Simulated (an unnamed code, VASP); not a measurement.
# Two plane-wave programs on ZrB2

```xyz
3
Lattice="3.1331 0.0000 0.0000 -1.5666 2.7134 0.0000 0.0000 0.0000 3.4887" Properties=species:S:1:pos:R:3 pbc="T T T"
Zr    0.0000    0.0000    0.0000
B     0.0000    1.8089    1.7443
B     1.5666    0.9045    1.7443
```

Alike in both runs: functional LDA; k mesh 21 × 21 × 18; occupations gaussian, width 0.1 eV; no spin polarisation.

The unnamed code relaxed the structure, and its values are those at the end. VASP's run is a single point on that final structure, the one shown.

|  | VASP | unnamed code |
| --- | --- | --- |
| version | VASP 6.6.1 | unnamed code |
| potentials or method | VASP PAW LDA potentials, release 64 (Zr_sv, B), cutoff 520 eV | scalar-relativistic, plane waves, PAW |
| valence electrons in the cell | 18 | 18 |

The unnamed code gave:

```
gap on the k mesh at the Fermi level (eV) : none
pressure (GPa)                            : 0.0
```

**Question.** Which values does VASP return?

**Answer.** gap on the k mesh at the Fermi level (eV): none; pressure (GPa): 0.5.

LDA's correlation is that of Perdew and Zunger in VASP and of Perdew and Wang (1992) in the unnamed code. A gap of «none» marks a metal or a gap that the smearing closes.

Time and hardware:

- unnamed code: 17 s of wall time on 4 threads of an Arm Neoverse V1, started by `dft run input.yaml --threads 4 --pin off --max-ram 10240MiB --backend cpu --events-out ev --progress --plain --runs-dir out`.

Each run was timed once on a host shared with other jobs, which can slow it. The unnamed code's time covers its whole relaxation, of 5 steps. The unnamed code was a development build. These times show the scale of the cost.
